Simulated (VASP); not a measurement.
Here is a VASP 6.6.1 calculation.

Contents of POSCAR:

```
P
1.0
    2.7057758173      0.0000000000      0.0000000000
   -1.3528879086      2.3432705947      0.0000000000
    0.0000000000      0.0000000000      9.2994869412
P
4
Direct
    0.0000000000      0.0000000000      0.0000000000
    0.0000000000      0.0000000000      0.5000000000
    0.3333333333      0.6666666667      0.7500000000
    0.6666666667      0.3333333333      0.2500000000
```

Contents of INCAR.step1:

```
PREC = Accurate
ENCUT = 520
ISMEAR = 0
SIGMA = 0.1
LREAL = F
LASPH = T
NELM = 80
NBANDS = 18
GGA = PE
ALGO = Normal
EDIFF = 1E-4
LWAVE = T
LCHARG = F
```

File INCAR.step2:

```
PREC = Accurate
ENCUT = 520
EDIFF = 1E-7
ISMEAR = 0
SIGMA = 0.1
LREAL = F
LASPH = T
NELM = 80
ALGO = Normal
ISIF = 2
LWAVE = F
LCHARG = T
METAGGA = R2SCAN
LMIXTAU = T
LELF = T
LVHAR = T
NBANDS = 18
ISTART = 1
```

Contents of KPOINTS:

```
regular mesh
0
Gamma
  6 6 2
```

Potentials or basis: VASP PAW PBE potentials, release 64 (P).

Run with:

```console
$ cat potpaw_PBE.64/P/POTCAR > POTCAR
$ cp INCAR.step1 INCAR
$ mpirun -np 1 vasp_std > vasp.out
$ cp INCAR.step2 INCAR
$ mpirun -np 1 vasp_std > vasp.out
```

(1) What does it give for the pressure?

(2) What does it give for the band gap on the k mesh?

## Answers

(1) -0.1 GPa.

(2) zero (bands 10 and 11 overlap by 10.15 eV).

Caveat: the k points lie up to 0.45 Å⁻¹ apart, too coarse for converged energies and pressures of a metal; the PAW data sets were made with another functional, which shifts forces and pressure a little.

Cost: the r2SCAN single point behind this (4 atoms in its input) took 25 s (wall time) on one MPI rank of Intel Xeon 6975P-C (Granite Rapids). The host was shared with other jobs, which can slow a run.
